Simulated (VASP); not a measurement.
Here is a VASP 6.6.1 calculation.

The input INCAR:

```
SYSTEM = Sn
ALGO     = Fast           ! electronic algorithm
EDIFF    = 1E-6           ! SCF threshold, eV
ENCUT    = 520            ! plane-wave cutoff, eV
GGA      = PS             ! functional
ISIF     = 2              ! what is computed and relaxed
ISMEAR   = 0              ! smearing method
LASPH    = .TRUE.         ! aspherical terms in the spheres
LCHARG   = .FALSE.        ! write CHGCAR
LREAL    = .FALSE.        ! projectors in reciprocal space
LWAVE    = .FALSE.        ! write WAVECAR
NBANDS   = 21             ! bands
NELM     = 80             ! most SCF steps
PREC     = Accurate       ! precision mode
SIGMA    = 0.15           ! smearing width, eV
```

Contents of KPOINTS:

```
k-points
0
G
  16 16 16
  0 0 0
```

Contents of POSCAR:

```
Sn
1.0
    0.0000000000      3.2707792798      3.2707792798
    3.2707792798      0.0000000000      3.2707792798
    3.2707792798      3.2707792798      0.0000000000
Sn
2
Direct
    0.5000000000      0.5000000000      0.3165574780
    0.7500000000      0.7500000000      0.7500000000
```

Potentials or basis: VASP PAW PBE potentials, release 64 (Sn_d).

The run is started by

```bash
$ cat potpaw_PBE.64/Sn_d/POTCAR > POTCAR
$ mpirun -np 1 vasp_std > vasp.out
```

(1) Predict the band gap on the k mesh.

(2) What does it give for the pressure?

## Answers

(1) zero (bands 14 and 15 overlap by 1.06 eV).

(2) 13.4 GPa.

Caveat: the cell differs from its parent crystal (atom 1 (Sn) moved by (-0.600, -0.600) A along x and y); the stress differs along the axes, from 7 to 25 GPa; the PAW data sets were made with another functional, which shifts forces and pressure a little; spin-orbit coupling is left out, which moves the levels of the heavy elements.

The PBEsol single point behind this (2 atoms in its input) took 47 min on one MPI rank of virtual AMD Turin. The host was shared with other jobs.
